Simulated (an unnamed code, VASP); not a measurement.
One calculation of Sn3GeO4, two programs

```
CELL_PARAMETERS angstrom
3.81056 0.00000 0.00000
0.00000 3.81056 0.00000
0.00000 0.00000 9.89787
ATOMIC_POSITIONS crystal
Sn 0.50000 0.50000 0.12430
Sn 0.50000 0.50000 0.60922
Sn 0.00000 0.00000 0.88575
Ge 0.00000 0.00000 0.39181
O 0.00000 0.50000 0.00451
O 0.00000 0.50000 0.48994
O 0.50000 0.00000 0.00451
O 0.50000 0.00000 0.48994
```

Alike in both runs: task relaxation of cell and atoms; functional PBE; k mesh 8 × 8 × 4; occupations gaussian, width 0.02 eV; no spin polarisation.

```csv
,VASP,unnamed code
version,VASP 6.6.1,unnamed code
potentials or method,"VASP PAW PBE potentials, release 64 (Sn_d, Ge_d, O)","scalar-relativistic, plane waves, PAW"
plane-wave cutoff (eV),600,420
valence electrons in the cell,80,80
```

|  | VASP | unnamed code | unnamed code less VASP |
| --- | --- | --- | --- |
| gap on the k mesh at the Fermi level, each at its own relaxed structure (eV) | 0.76 | 0.80 | +0.038 |
| relaxed volume (Å³/atom) | 17.91 | 17.97 | +0.059 |
| relaxed length of the cell vector where the two differ most in proportion (Å) | 9.876 | 9.898 | +0.0220 |

Time and hardware:

- unnamed code: 21 s of wall time on 4 threads of an Arm Neoverse V1, started by `dft run input.yaml --threads 4 --pin off --max-ram 8192MiB --backend cpu --events-out ev --progress --plain --runs-dir out`.

Each time is that of a single run on a shared host, so it is rough. The unnamed code's time covers its whole relaxation, of 2 steps. The unnamed code was a development build. These times show the scale of the cost.
